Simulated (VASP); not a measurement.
# SmNbS3 (P4mm) in VASP: notebook

SmNbS3 is run at these levels: PBE; tasks: single point.

All numbers are computed with VASP 6.6.1; they aren't measurements. Logs are shortened: lines on timing, memory, paths and dates and some standing lists are left out, and cuts for length are marked.

## 1. The cell of the first run

The structure is tetragonal, space group P4mm (No. 99). The conventional cell has a = 4.866 Å, b = 4.866 Å, c = 4.954 Å, α = 90.00°, β = 90.00°, γ = 90.00°. Within 3.7 Å of Sm (site symmetry 4mm) lie 8 S at 2.79 to 3.63 Å and 4 Nb at 3.67 Å. Nb (site symmetry 4mm) has 6 S at 2.44 to 2.52 Å within 3.2 Å. Within 3.2 Å of S (site symmetry 2mm) lie 2 Nb at 2.44 Å and 2 Sm at 2.79 Å. Within 3.2 Å of S (site symmetry 4mm) lie 2 Nb at 2.44 to 2.52 Å.

The cell was generated, and may not be a known phase.

## 2. Single point, PBE, collinear spin

Input file INCAR:

```
SYSTEM = SmNbS3
PREC = Accurate
ENCUT = 690
EDIFF = 1E-6
ISMEAR = 0
SIGMA = 0.1
LREAL = .FALSE.
LASPH = .TRUE.
NELM = 300
ALGO = All
ISIF = 2
LWAVE = .FALSE.
LCHARG = .FALSE.
ISPIN = 2
MAGMOM = 0.02 0.33 0.02 0.05 0.02
LORBIT = 11
LMAXMIX = 6
GGA = PE
NBANDS = 36
GGA_COMPAT = .FALSE.
ISEARCH = 1
KPAR = 4
```

Input file KPOINTS:

```
Automatic mesh
0
G
  4 4 4
  0 0 0
```

Input file POSCAR:

```
SmNbS3
1.0
    4.8664564019      0.0000000000      0.0000000000
    0.0000000000      4.8664564019      0.0000000000
    0.0000000000      0.0000000000      4.9543355471
Sm Nb S
1 1 3
Direct
    0.5000000000      0.5000000000     -0.1725383700
    0.0000000000      0.0000000000      0.5710334425
    0.0000000000      0.5000000000      0.5501558106
    0.0000000000      0.0000000000      0.0628842762
    0.5000000000      0.0000000000      0.5501558106
```

Potentials or basis: VASP PAW PBE potentials, release 64 (Sm, Nb_sv, S).

Run with:

```
cat potpaw_PBE.64/Sm/POTCAR potpaw_PBE.64/Nb_sv/POTCAR potpaw_PBE.64/S/POTCAR > POTCAR
mpirun -np 4 vasp_std > vasp.out
```

OUTCAR:

```text
SYSTEM = SmNbS3
   PREC = Accurate
   ENCUT = 690
   EDIFF = 1E-6
   ISMEAR = 0
   LREAL = .FALSE.
   LASPH = .TRUE.
   NELM = 300
   ISIF = 2
   ISPIN = 2
   LORBIT = 11
   GGA = PE

 ion  position               nearest neighbor table
   1  0.500  0.500  0.827-   3 2.79   5 2.79   5 2.79   3 2.79
   2  0.000  0.000  0.571-   3 2.44   5 2.44   3 2.44   5 2.44   4 2.44   4 2.52
   3  0.000  0.500  0.550-   2 2.44   2 2.44   1 2.79   1 2.79
   4  0.000  0.000  0.063-   2 2.44   2 2.52
   5  0.500  0.000  0.550-   2 2.44   2 2.44   1 2.79   1 2.79

  LATTYP: Found a simple tetragonal cell.
 ALAT       =     4.8664564019
 C/A-ratio  =     1.0180581388

  Lattice vectors:

 A1 = (   4.8664564019,   0.0000000000,   0.0000000000)
 A2 = (   0.0000000000,   4.8664564019,   0.0000000000)
 A3 = (   0.0000000000,   0.0000000000,   4.9543355471)

Analysis of symmetry for initial positions (statically):
=====================================================================
 Subroutine PRICEL returns:
 Original cell was already a primitive cell.

 Routine SETGRP: Setting up the symmetry group for a
 simple tetragonal supercell.

 Subroutine GETGRP returns: Found  8 space group operations
 (whereof  8 operations were pure point group operations)
 out of a pool of 16 trial point group operations.

The static configuration has the point symmetry C_4v.

Analysis of symmetry for dynamics (positions and initial velocities):
=====================================================================
 Subroutine PRICEL returns:
 Original cell was already a primitive cell.

 Routine SETGRP: Setting up the symmetry group for a
 simple tetragonal supercell.

 Subroutine GETGRP returns: Found  8 space group operations
 (whereof  8 operations were pure point group operations)
 out of a pool of 16 trial point group operations.

The dynamic configuration has the point symmetry C_4v.

Analysis of structural, dynamic, and magnetic symmetry:
=====================================================================
 Subroutine PRICEL returns:
 Original cell was already a primitive cell.

 Routine SETGRP: Setting up the symmetry group for a
 simple tetragonal supercell.

 Subroutine GETGRP returns: Found  8 space group operations
 (whereof  8 operations were pure point group operations)
 out of a pool of 16 trial point group operations.

The overall configuration has the point symmetry C_4v.

 Subroutine INISYM returns: Found  8 space group operations
 (whereof  8 operations are pure point group operations),
 and found     1 'primitive' translations

----------------------------------------------------------------------------------------

                                     Primitive cell

  volume of cell :     117.3305

  direct lattice vectors                    reciprocal lattice vectors
     4.866456402  0.000000000  0.000000000     0.205488330  0.000000000  0.000000000
     0.000000000  4.866456402  0.000000000     0.000000000  0.205488330  0.000000000
     0.000000000  0.000000000  4.954335547     0.000000000  0.000000000  0.201843414

  length of vectors
     4.866456402  4.866456402  4.954335547     0.205488330  0.205488330  0.201843414

  position of ions in fractional coordinates (direct lattice)
     0.500000000  0.500000000  0.827461630
     0.000000000  0.000000000  0.571033443
     0.000000000  0.500000000  0.550155811
     0.000000000  0.000000000  0.062884276
     0.500000000  0.000000000  0.550155811

  ion indices of the primitive-cell ions
   primitive index   ion index
                 1           1
                 2           2
                 3           3
                 4           4
                 5           5

----------------------------------------------------------------------------------------

 KPOINTS: Automatic mesh

Automatic generation of k-mesh.
 Grid dimensions read from file:
 generate k-points for:    4    4    4

 Generating k-lattice:

  Cartesian coordinates                     Fractional coordinates (reciprocal lattice)
     0.051372083  0.000000000  0.000000000     0.250000000  0.000000000  0.000000000
     0.000000000  0.051372083  0.000000000     0.000000000  0.250000000  0.000000000
     0.000000000  0.000000000  0.050460853     0.000000000  0.000000000  0.250000000

  Length of vectors
     0.051372083  0.051372083  0.050460853

  Shift w.r.t. Gamma in fractional coordinates (k-lattice)
     0.000000000  0.000000000  0.000000000

 Subroutine IBZKPT returns following result:
 ===========================================

 Found     18 irreducible k-points:

 Following reciprocal coordinates:
            Coordinates               Weight
  0.000000  0.000000  0.000000      1.000000
  0.250000  0.000000  0.000000      4.000000
  0.500000  0.000000  0.000000      2.000000
  0.250000  0.250000  0.000000      4.000000
  0.500000  0.250000  0.000000      4.000000
  0.500000  0.500000  0.000000      1.000000
[... 10 lines left out ...]
  0.500000  0.250000  0.500000      4.000000
  0.500000  0.500000  0.500000      1.000000
   k-points           NKPTS =     18   k-points in BZ     NKDIM =     18   number of bands    NBANDS=     36
   number of dos      NEDOS =    301   number of ions     NIONS =      5
   total plane-waves  NPLWV =  74088
   dimension x,y,z NGX =    42 NGY =   42 NGZ =   42
   dimension x,y,z NGXF=    84 NGYF=   84 NGZF=   84
   ions per type =               1   1   3
   NGX,Y,Z   is equivalent  to a cutoff of  14.35, 14.35, 14.09 a.u.
   NGXF,Y,Z  is equivalent  to a cutoff of  28.70, 28.70, 28.19 a.u.
 SYSTEM =  SmNbS3
   PREC   = accura    normal or accurate (medium, high low for compatibility)
   ISTART =      0    job   : 0-new  1-cont  2-samecut
   ICHARG =      2    charge: 1-file 2-atom 10-const
   ISPIN  =      2    spin polarized calculation?
   LNONCOLLINEAR =      F non collinear calculations
   LSORBIT =      F    spin-orbit coupling
   LASPH  =      T    aspherical Exc in radial PAW
   ENCUT  =  690.0 eV  50.71 Ry    7.12 a.u.  10.42 10.42 10.61*2*pi/ulx,y,z
   NELM   =    300;   NELMIN=  2; NELMDL= -5     # of ELM steps
   EDIFF  = 0.1E-05   stopping-criterion for ELM
   LREAL  =      F    real-space projection
   EDIFFG = 0.1E-04   stopping-criterion for IOM
   NSW    =      0    number of steps for IOM
   IBRION =     -1    ionic relax: 0-MD 1-quasi-New 2-CG
   NFREE  =      0    steps in history (QN), initial steepest desc. (CG)
   ISIF   =      2    stress and relaxation
   ISYM   =      2    0-nonsym 1-usesym 2-fastsym
   POTIM  = 0.5000    time-step for ionic-motion
   TEBEG  =    0.0;   TEEND  =   0.0 temperature during run
   PSTRESS=    0.0 pullay stress
   NELECT =      47.0000    total number of electrons
   NUPDOWN=      -1.0000    fix difference up-down
   EMIN   =  10.00;   EMAX   =-10.00  energy-range for DOS
   EFERMI =   0.00;   METHOD = LEGACY
   ISMEAR =     0;   SIGMA  =   0.10  broadening in eV -4-tet -1-fermi 0-gaus
   EFERMI_NEDOS =   21; number of points for ismear=-14 and -15
   IALGO  =     58    algorithm
   IMIX   =      4    mixing-type and parameters
     AMIX     =   0.40;   BMIX     =  1.00
     AMIX_MAG =   1.60;   BMIX_MAG =  1.00
  volume/ion in A,a.u.               =      23.47       158.36
  Fermi-wavevector in a.u.,A,eV,Ry     =   1.206805  2.280531 19.815229  1.456378
  Thomas-Fermi vector in A             =   2.342461
   LORBIT       =     11    0 simple, 1 ext, 2 COOP (PROOUT), +10 PAW based schemes
   GGA     = PE    functional components
   LHFCALC =     F    Hartree Fock is set to
   AEXX    =    0.0000 exact exchange contribution
   IVDW    =     0    specifies the selected vdW correction
   LEPSILON=     F    determine dielectric tensor
   LRPA    =     F    only Hartree local field effects (RPA)
 spin polarized calculation
 Gauss-broadening in eV      SIGMA  =   0.10
  energy-cutoff  :      690.00
  volume of cell :      117.33
 maximum number of plane-waves:      4848
 NGX is ok and might be reduce to    42

 number of electron      47.0000004 magnetization       5.9187276

 Free energy of the ion-electron system (eV)
  ---------------------------------------------------
  ext. energy  EPLUGINS =         0.00000000
  ---------------------------------------------------
  free energy    TOTEN  =       -38.22425279 eV

  energy without entropy =      -38.17935167  energy(sigma->0) =      -38.20180223

 E-fermi :   5.5277     XC(G=0):  -9.6616

 val. band max:        5.5227944810   @ k =   0.0000   0.0000   0.0000
 cond. band min:       5.5522306164   @ k =   0.2500   0.0000   0.2500
 fundamental gap:      0.0294361353
 Fermi energy:         5.5277482165

 spin component 1

 k-point     1 :       0.0000    0.0000    0.0000
  band No.  band energies     occupation
      1     -50.8112      1.00000
      2     -34.6441      1.00000
      3     -26.9465      1.00000
      4     -26.8822      1.00000
      5     -26.8822      1.00000
      6     -14.3900      1.00000
[... 27 lines left out ...]
     34       8.5696      0.00000
     35       8.8897      0.00000

 k-point     2 :       0.2500    0.0000    0.0000
  band No.  band energies     occupation
      1     -50.8111      1.00000
      2     -34.6437      1.00000
      3     -26.9464      1.00000
      4     -26.8888      1.00000
      5     -26.8819      1.00000
      6     -14.3944      1.00000
[... 27 lines left out ...]
     34       8.3336      0.00000
     35       9.3702      0.00000
[... 568 lines left out ...]
     34       9.0478      0.00000
     35       9.2966      0.00000

 k-point    18 :       0.5000    0.5000    0.5000
  band No.  band energies     occupation
      1     -50.8107      1.00000
      2     -34.6418      1.00000
      3     -26.9556      1.00000
      4     -26.8954      1.00000
      5     -26.8954      1.00000
      6     -14.3995      1.00000
[... 27 lines left out ...]
     34       8.5306      0.00000
     35       8.9009      0.00000
 Fermi energy:         5.5277482165

 spin component 2

 k-point     1 :       0.0000    0.0000    0.0000
  band No.  band energies     occupation
      1     -50.7141      1.00000
      2     -32.0691      1.00000
      3     -26.8138      1.00000
      4     -26.7821      1.00000
      5     -26.7821      1.00000
      6     -12.5644      1.00000
[... 27 lines left out ...]
     34       9.6389      0.00000
     35       9.6579      0.00000

 k-point     2 :       0.2500    0.0000    0.0000
  band No.  band energies     occupation
      1     -50.7140      1.00000
      2     -32.0684      1.00000
      3     -26.8138      1.00000
      4     -26.7887      1.00000
      5     -26.7819      1.00000
      6     -12.6096      1.00000
[... 27 lines left out ...]
     34       9.4789      0.00000
     35       9.8814      0.00000
[... 568 lines left out ...]
     34       9.4091      0.00000
     35       9.7818      0.00000

 k-point    18 :       0.5000    0.5000    0.5000
  band No.  band energies     occupation
      1     -50.7135      1.00000
      2     -32.0656      1.00000
      3     -26.8232      1.00000
      4     -26.7956      1.00000
      5     -26.7956      1.00000
      6     -12.6327      1.00000
[... 27 lines left out ...]
     34       9.4381      0.00000
     35       9.7847      0.00000
 [bands above 35 left out]

------------------------ aborting loop because EDIFF is reached ----------------------------------------

  FORCE on cell =-STRESS in cart. coord.  units (eV):
  Direction    XX          YY          ZZ          XY          YZ          ZX
  --------------------------------------------------------------------------------------
  -------------------------------------------------------------------------------------
  Total        1.4388899      1.4388899     -0.1634931      0.0000000      0.0000000      0.0000000
  in kB       19.6483945     19.6483945     -2.2325382      0.0000000      0.0000000      0.0000000
  external PRESSURE =      12.3547503 kB  Pullay stress =       0.0000000 kB

 VOLUME and BASIS-vectors are now :
 -----------------------------------------------------------------------------
  energy-cutoff  :      690.00
  volume of cell :      117.33
      direct lattice vectors                 reciprocal lattice vectors
     4.866456402  0.000000000  0.000000000     0.205488330  0.000000000  0.000000000
     0.000000000  4.866456402  0.000000000     0.000000000  0.205488330  0.000000000
     0.000000000  0.000000000  4.954335547     0.000000000  0.000000000  0.201843414

 POSITION                                       TOTAL-FORCE (eV/Angst)
 -----------------------------------------------------------------------------------
      2.43323      2.43323      4.09952         0.000000      0.000000      0.693991
      0.00000      0.00000      2.82909         0.000000     -0.000000     -0.103623
      0.00000      2.43323      2.72566         0.000000     -0.000000     -0.171732
      0.00000      0.00000      0.31155         0.000000     -0.000000     -0.246904
      2.43323      0.00000      2.72566         0.000000     -0.000000     -0.171732
 -----------------------------------------------------------------------------------
    total drift:                                0.000000     -0.000000      0.002241

  FREE ENERGIE OF THE ION-ELECTRON SYSTEM (eV)
  ---------------------------------------------------
  free  energy   TOTEN  =       -38.2242527858 eV

  energy  without entropy=      -38.1793693290  energy(sigma->0) =      -38.20181106

 total charge

# of ion       s       p       d       f       tot
--------------------------------------------------
    1        2.020   5.668   0.358   5.585  13.631
    2        2.155   6.036   2.336   0.000  10.527
    3        1.327   2.468   0.000   0.000   3.795
    4        1.332   2.395   0.000   0.000   3.728
    5        1.327   2.468   0.000   0.000   3.795
--------------------------------------------------
tot          8.162  19.036   2.694   5.585  35.477

 magnetization (x)

# of ion       s       p       d       f       tot
--------------------------------------------------
    1       -0.021  -0.098   0.052   5.526   5.459
    2        0.001   0.001   0.137   0.000   0.140
    3       -0.002  -0.026   0.000   0.000  -0.028
    4        0.001   0.006   0.000   0.000   0.006
    5       -0.002  -0.026   0.000   0.000  -0.028
--------------------------------------------------
tot         -0.023  -0.142   0.189   5.526   5.549
```

Wall time 7.6 min (4 MPI ranks of AMD EPYC 7R43 (Zen 3), shared host); peak memory 0.6 GiB.

What came out:

```
Free energy                                           : -38.2243 eV
Pressure                                              : 1.2 GPa
Largest force                                         : 0.694 eV/Å
Net moment                                            : 5.92 μB per cell
Site moments                                          : Sm +5.46; Nb +0.14; S -0.03, +0.01 (each value once) μB
Valence electrons inside the program's atomic spheres : Sm 13.63; Nb 10.53; S 3.79, 3.73 (each value once)
```

Forces on the atoms (eV/Å):
```
Sm   0.000  0.000  0.694
Nb   0.000  0.000 -0.104
S    0.000  0.000 -0.172
S    0.000  0.000 -0.247
S    0.000  0.000 -0.172
```

Stress tensor (GPa, compression positive):
```
 1.96  0.00  0.00
 0.00  1.96  0.00
 0.00  0.00 -0.22
```

Caveat: the magnetic or orbital state may not be the lowest; spin-orbit coupling is left out, which moves the levels of the heavy elements; semilocal functionals describe open f shells poorly, which spoils levels, moments and volumes.

## 3. Single point, PBE, collinear spin

Input file INCAR:

```
SYSTEM = SmNbS3
PREC = Accurate
ENCUT = 500
EDIFF = 1E-6
ISMEAR = 0
SIGMA = 0.1
LREAL = .FALSE.
LASPH = .TRUE.
NELM = 200
ALGO = Normal
ISIF = 2
LWAVE = .FALSE.
LCHARG = .FALSE.
ISPIN = 2
MAGMOM = 0.02 0.33 0.02 0.05 0.02
LORBIT = 11
LMAXMIX = 6
GGA = PE
NBANDS = 33
GGA_COMPAT = .FALSE.
```

KPOINTS is that of step 2.

POSCAR is that of step 2.

Potentials or basis: VASP PAW PBE potentials, release 64 (Sm_3, Nb_sv, S), 4f in core.

Run with:

```
cat potpaw_PBE.64/Sm_3/POTCAR potpaw_PBE.64/Nb_sv/POTCAR potpaw_PBE.64/S/POTCAR > POTCAR
mpirun -np 1 vasp_std > vasp.out
```

It took 2.1 min on 1 thread of Intel Xeon Platinum 8375C at 2.90GHz (Ice Lake), shared host; peak memory 0.3 GiB.

It converged, with:

| Quantity | Value |
| --- | --- |
| Free energy | -32.9955 eV |
| Pressure | -0.1 GPa |
| Largest force | 0.020 eV/Å |
| Net moment | 0.67 μB per cell |
| Site moments | Sm +0.03; Nb +0.38; S +0.01, +0.03 (each value once) μB |
| Valence electrons inside the program's atomic spheres | Sm 8.86; Nb 10.58; S 3.79, 3.73 (each value once) |

Forces in eV/Å, atoms in the order of the input:
```
Sm   0.000  0.000  0.020
Nb   0.000  0.000  0.020
S    0.000  0.000 -0.012
S    0.000  0.000 -0.016
S    0.000  0.000 -0.012
```

Stress tensor (GPa, compression positive):
```
-0.08  0.00  0.00
 0.00 -0.08  0.00
 0.00  0.00 -0.18
```

Levels at points of the mesh, in eV from the Fermi level:
Spin up:
| k point | band 17 | band 18 | band 19 | band 20 | band 21 | band 22 | band 23 | band 24 | band 25 | band 26 |
| --- | --- | --- | --- | --- | --- | --- | --- | --- | --- | --- |
| (0.00, 0.00, 0.00) | -3.27 | -2.21 | -2.02 | -2.02 | -1.99 | -1.37 | -1.37 | 0.34 | 0.37 | 0.78 |
| (0.50, 0.00, 0.00) | -4.26 | -3.07 | -2.18 | -2.14 | -1.43 | 0.45 | 0.45 | 0.46 | 0.73 | 1.32 |
| (0.50, 0.50, 0.00) | -3.45 | -3.34 | -3.34 | -3.05 | -0.09 | 0.93 | 0.93 | 1.46 | 1.76 | 1.76 |
| (0.00, 0.00, 0.50) | -3.88 | -3.87 | -2.74 | -2.74 | -2.11 | 0.48 | 0.84 | 0.84 | 1.50 | 2.06 |
| (0.50, 0.00, 0.50) | -4.17 | -3.94 | -3.47 | -1.46 | 0.46 | 0.92 | 0.93 | 0.97 | 1.59 | 1.84 |
| (0.50, 0.50, 0.50) | -5.33 | -3.00 | -1.46 | -1.46 | 0.69 | 0.94 | 0.94 | 1.52 | 1.54 | 2.02 |
Spin down:
| k point | band 17 | band 18 | band 19 | band 20 | band 21 | band 22 | band 23 | band 24 |
| --- | --- | --- | --- | --- | --- | --- | --- | --- |
| (0.00, 0.00, 0.00) | -3.23 | -2.03 | -1.94 | -1.94 | -1.94 | -0.99 | -0.99 | 0.44 |
| (0.50, 0.00, 0.00) | -4.19 | -3.01 | -2.08 | -2.08 | -1.10 | 0.52 | 0.57 | 0.65 |
| (0.50, 0.50, 0.00) | -3.37 | -3.27 | -3.27 | -3.04 | 0.02 | 1.29 | 1.29 | 1.65 |
| (0.00, 0.00, 0.50) | -3.71 | -3.71 | -2.71 | -2.71 | -1.93 | 0.65 | 1.19 | 1.19 |
| (0.50, 0.00, 0.50) | -4.08 | -3.82 | -3.41 | -1.40 | 0.67 | 1.00 | 1.26 | 1.27 |
| (0.50, 0.50, 0.50) | -5.24 | -2.99 | -1.41 | -1.41 | 0.78 | 1.18 | 1.18 | 1.56 |

Caveat: the magnetic or orbital state may not be the lowest; spin-orbit coupling is left out, which moves the levels of the heavy elements; the 4f electrons are frozen in the core, so they carry no moment and show no levels.
